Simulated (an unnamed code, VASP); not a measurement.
**One calculation of YN, two programs**

```
CELL_PARAMETERS angstrom
0.00000 2.66546 2.66546
2.66546 0.00000 2.66546
2.66546 2.66546 0.00000
ATOMIC_POSITIONS crystal
Y 0.00000 0.00000 0.00000
N 0.25000 0.25000 0.25000
```

Change from the starting cell: volume scaled by 1.03.

Alike in both runs: task single point; functional PBE; k mesh 12 × 12 × 12; occupations fermi-dirac, width 0.08 eV; no spin polarisation.

|  | VASP | unnamed code |
| --- | --- | --- |
| version | VASP 6.6.1 | unnamed code |
| potentials or method | VASP PAW PBE potentials, release 64 (Y_sv, N), cutoff 600 eV | all-electron LAPW, scalar-relativistic |

The unnamed code gave:

| Property | Result |
| --- | --- |
| pressure (GPa) | -3.1 |

Problem. Which values does VASP return?

Solution. Pressure (GPa): -3.3.

The unnamed code ran all-electron here, and VASP with PAW potentials.
